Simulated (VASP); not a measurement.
Runs of VASP 6.6.1 on KBr. The structure is that of space group Fm-3m (No. 225), or close to it. The cells are those of the table. 

```csv
task,cell,k mesh,cutoff (eV),smearing,gap on the mesh (eV),pressure (GPa)
relaxation of cell and atoms,"relaxed to 1 GPa from a = 4.631 Å, angles 60.0°, 2 atoms",6 × 6 × 6,600,gaussian 0.01 eV,4.47,1.0
relaxation of cell and atoms,"relaxed to 4 GPa from a = 4.631 Å, angles 60.0°, 2 atoms",6 × 6 × 6,600,gaussian 0.01 eV,4.80,4.0
single point,"a = 4.082 Å, angles 60.0°, 2 atoms",6 × 6 × 6,520,gaussian 0.01 eV,4.78,(a)
relaxation of cell and atoms,"relaxed from a = 4.667 Å, angles 60.0°, 2 atoms",12 × 12 × 12,600,fermi-dirac 0.05 eV,(b),0.0
relaxation of cell and atoms,"relaxed to 15 GPa from a = 4.631 Å, angles 60.0°, 2 atoms",6 × 6 × 6,600,gaussian 0.01 eV,4.80,15.0
single point,"a = 4.267 Å, angles 60.0°, 2 atoms",6 × 6 × 6,520,gaussian 0.01 eV,5.07,7.2
relaxation of cell and atoms,"relaxed to 2 GPa from a = 4.631 Å, angles 60.0°, 2 atoms",6 × 6 × 6,600,gaussian 0.01 eV,4.60,2.0
single point,"a = 4.479 Å, angles 60.0°, 2 atoms",6 × 6 × 6,520,gaussian 0.01 eV,4.61,(c)
single point,"a = 4.378 Å, angles 60.0°, 2 atoms",6 × 6 × 6,520,gaussian 0.01 eV,4.81,(d)
```

Alike in all rows: level PBEsol; potentials or basis VASP PAW PBE potentials, release 64 (K_sv, Br); no spin polarisation.

Question: Estimate the missing entries.

Answer: (a) 15.3; (b) 4.32; (c) 2.1; (d) 4.1.

Caveats: the PAW data sets were made with another functional, which shifts forces and pressure a little; the cell is relaxed towards a set pressure, so the run minimises the enthalpy, not the energy (at least some runs); the cell stands under pressure (at least some runs).

A k mesh can miss the band edges, and the runs leave out spin-orbit coupling on Br.

Wall time of the runs with 2 atoms in the input: PBEsol single point (4 runs), 11 to 17 s each; PBEsol cell relaxation (5 runs), 79 s to 9.8 min each. They ran on one MPI rank of AMD EPYC 9755 or Intel Xeon Platinum 8488C (Sapphire Rapids). Launch command: `mpirun -np 1 vasp_std > vasp.out`. Each time covers all that its run computed. The hosts were shared with other jobs.
